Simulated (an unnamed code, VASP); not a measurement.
**ReS: VASP beside the unnamed code**

File POSCAR:

```
ReS
1.0
    0.0000000000      2.4842001446      2.4842001446
    2.4842001446      0.0000000000      2.4842001446
    2.4842001446      2.4842001446      0.0000000000
Re S
1 1
Direct
    0.0000000000      0.0000000000      0.0000000000
    0.5000000000      0.5000000000      0.5000000000
```

INCAR.step1

```
ALGO = Normal
EDIFF = 1E-4
ENCUT = 520
GGA = PE
ISMEAR = 0
ISPIN = 2
LASPH = T
LCHARG = F
LMAXMIX = 4
LREAL = F
LWAVE = T
MAGMOM = 0.5 0
NBANDS = 18
NELM = 150
PREC = Accurate
SIGMA = 0.1
```

File INCAR.step2:

```
ALGO = Normal
EDIFF = 1E-6
ENCUT = 520
ISIF = 2
ISMEAR = 0
ISPIN = 2
ISTART = 1
LASPH = T
LCHARG = F
LMAXMIX = 4
LMIXTAU = T
LORBIT = 11
LREAL = F
LWAVE = F
MAGMOM = 0.5 0
METAGGA = R2SCAN
NBANDS = 18
NELM = 150
PREC = Accurate
SIGMA = 0.1
```

The input KPOINTS:

```
k-points
0
Gamma
  14 14 14
```

Input for the unnamed code:

```yaml
crystal:
  lattice:
    - [0.0, 2.4842001446, 2.4842001446]
    - [2.4842001446, 0.0, 2.4842001446]
    - [2.4842001446, 2.4842001446, 0.0]
  atoms:
    - { symbol: Re, position: [0.0, 0.0, 0.0], spin: 0.5 }
    - { symbol: S, position: [0.5, 0.5, 0.5] }
basis:
  ecutwfc: 500
kpoints:
  mp_grid: { grid: [14, 14, 14] }
hamiltonian:
  xc: r2scan
scf:
  occupations: { method: gaussian, width: 0.1 }
output:
  forces: true
  stress: true
  eigenvalues: true
  populations: true
magnetization:
  spin_polarized: true
```

Alike in both runs: task single point; functional r2SCAN; k mesh 14 × 14 × 14; occupations gaussian, width 0.1 eV; collinear spin.

|  | VASP | unnamed code |
| --- | --- | --- |
| version | VASP 6.6.1 | unnamed code |
| potentials or method | VASP PAW PBE potentials, release 64 (Re, S) | scalar-relativistic, plane waves, PAW |
| plane-wave cutoff (eV) | 520 | 500 |
| valence electrons in the cell | 13 | 21 |

```tsv
	VASP	unnamed code	unnamed code less VASP
gap on the k mesh at the Fermi level (eV)	none	none	-
pressure (GPa)	1.1	0.0	-1.10
net moment per atom (μB)	0.99	0.99	+0.002
size of the moment on the site where the two differ most (μB)	1.95	1.47	-0.483
```

VASP's potentials were made for PBE, not for r2SCAN. Site moments also hang on the region over which each program counts them. A gap of «none» marks a metal or a gap that the smearing closes. VASP's potentials hold 13 valence electrons a cell and the unnamed code's 21, so a difference there can come from the potentials and not from the codes. The unnamed code's warnings: stability check not made.

Spin-orbit coupling is off throughout.

Time and hardware:

|  | VASP | unnamed code |
| --- | --- | --- |
| wall time | not given | 22 s |
| run on | 1 core | 1 thread |
| processor | Intel Xeon 8259CL | virtual AMD Turin (Zen 5) |
| launch command | `mpirun -np 1 vasp_std > vasp.out` | `dft run input.yaml --threads 1 --pin off --max-ram 2560MiB --backend cpu --events-out ev --progress --plain --runs-dir out` |

Each time is that of a single run on a shared host, so it is rough. A time includes anything else that the run computed. The unnamed code was a development build.
